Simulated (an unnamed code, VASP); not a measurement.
One calculation of TlCl, two programs

INCAR

```
PREC     = Accurate       # precision mode
ENCUT    = 500            # plane-wave cutoff, eV
EDIFF    = 1E-6           # SCF threshold, eV
ISMEAR   = 0              # smearing method
SIGMA    = 0.01           # smearing width, eV
LREAL    = False          # projectors in reciprocal space
LASPH    = True           # aspherical terms in the spheres
NELM     = 200            # most SCF steps
ALGO     = Normal         # electronic algorithm
ISIF     = 2              # what is computed and relaxed
LWAVE    = False          # write WAVECAR
LCHARG   = False          # write CHGCAR
MAGMOM   = 0 0 0 0 0 0    # initial moments
LORBIT   = 11             # projections on sites
LSORBIT  = True           # spin-orbit coupling
GGA_COMPAT= False        
LORBMOM  = True         
NBANDS   = 32             # bands
```

The input KPOINTS:

```
Automatic mesh
0
Gamma
  6 6 6
```

File POSCAR:

```
TlCl
1.0
    3.6938912584      0.0000000000      0.0000000000
    0.0000000000      3.6938912584      0.0000000000
    0.0000000000      0.0000000000      3.6938912584
Tl Cl
1 1
Direct
    0.0000000000      0.0000000000      0.0000000000
    0.5000000000      0.5000000000      0.5000000000
```

Input for the unnamed code:

```yaml
crystal:
  lattice:
    - [3.6938912584, 0.0, 0.0]
    - [0.0, 3.6938912584, 0.0]
    - [0.0, 0.0, 3.6938912584]
  atoms:
    - { symbol: Tl, position: [0.0, 0.0, 0.0] }
    - { symbol: Cl, position: [0.5, 0.5, 0.5] }
kpoints:
  mp_grid: { grid: [6, 6, 6] }
scf:
  occupations: { method: fixed }
hamiltonian:
  xc: lda
  pseudopotentials: { kind: all_electron, lapw: { basis_error: 0.001 } }
magnetization:
  noncollinear: true
  spin_orbit: true
output:
  forces: true
  stress: true
  eigenvalues: true
  eigenstates:
    nscf_kmesh: { grid: [8, 8, 8] }
    de_dk: true
    e_range: [-9, 11.56742524817]
  optics:
    e_range: [0, 30]
    de: 0.2
    sigma: 0.1
    bands: { spectra_wanted_up_to: 30 }
    nscf_kmesh: { grid: [8, 8, 8] }
checkpoint:
  write: ck
  write_wavefunctions: false
```

Alike in both runs: task single point; functional LDA; k mesh 6 × 6 × 6; non-collinear spin, spin-orbit coupling.

|  | VASP | unnamed code |
| --- | --- | --- |
| version | VASP 6.6.1 | unnamed code |
| potentials or method | VASP PAW LDA potentials, release 64 (Tl_d, Cl), cutoff 500 eV | all-electron LAPW |
| occupations | gaussian, width 0.01 eV | fixed |

```csv
,VASP,unnamed code,unnamed code less VASP
pressure (GPa),-0.2,-0.2,-0.07
```

LDA's correlation is that of Perdew and Zunger in VASP and of Perdew and Wang (1992) in the unnamed code. The unnamed code ran all-electron here, and VASP with PAW potentials. The unnamed code's warnings: optics gap not shown off mesh.

How long it took:

|  | unnamed code | VASP |
| --- | --- | --- |
| wall time | 5.5 min | not given |
| run on | 1 thread | 1 core |
| processor | Arm Neoverse V2 | Intel Xeon 6975P-C (Granite Rapids) |
| launch command | `dft run input.yaml --threads 1 --pin off --max-ram 3072MiB --backend cpu --events-out ev --progress --plain --runs-dir out` | `mpirun -np 1 vasp_ncl > vasp.out` |

Each time is that of a single run on a shared host, so it is rough. A run may also have computed things that aren't shown. The unnamed code was a development build. These times show the scale of the cost.
